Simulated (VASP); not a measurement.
Input of a VASP 6.6.1 run:

The input INCAR:

```
SYSTEM = C
PREC = Accurate ; ENCUT = 520
EDIFF = 1E-6 ; ISMEAR = 0
SIGMA = 0.03 ; LREAL = .FALSE.
LASPH = .TRUE. ; NELM = 80
ALGO = Normal ; ISIF = 2
LWAVE = .FALSE. ; LCHARG = .TRUE.
GGA = PE ; IVDW = 12
LELF = .TRUE. ; LVHAR = .TRUE.
NBANDS = 16
```

The input KPOINTS:

```
Automatic mesh
0
G
  18 18 18
  0 0 0
```

POSCAR

```
C
1.0
    1.2694126077      0.7328957107      6.9346594540
   -1.2694126077      0.7328957107      6.9346594540
    0.0000000000     -1.4657914215      6.9346594540
C
4
Direct
    0.0811523517      0.0811523517      0.0811523517
    0.9188476483      0.9188476483      0.9188476483
    0.2521616043      0.2521616043      0.2521616043
    0.7478383957      0.7478383957      0.7478383957
```

Potentials or basis: VASP PAW PBE potentials, release 64 (C).

Run with:

```bash
$ cat potpaw_PBE.64/C/POTCAR > POTCAR
$ mpirun -np 1 vasp_std > vasp.out
```

Task: What does it give for the pressure?

Result: -21.2 GPa.

Task: Estimate the dispersion energy per atom.

Result: -0.146 eV.

Task: What does it give for the largest force?

Result: 0.003 eV/Å.

Stress tensor (GPa, compression positive):
```
-31.87   0.00   0.00
  0.00 -31.87   0.00
  0.00   0.00   0.19
```

Caveat: the cell differs from its parent crystal (strain +0.030 along x and y, +0.000 along z); the stress differs along the axes, from -32 to 0 GPa.

Run time: the PBE+D3(BJ) single point behind this (4 atoms in its input) needed 31 min (wall time) on one MPI rank of Intel Xeon Platinum 8488C (Sapphire Rapids). The host was shared with other jobs.
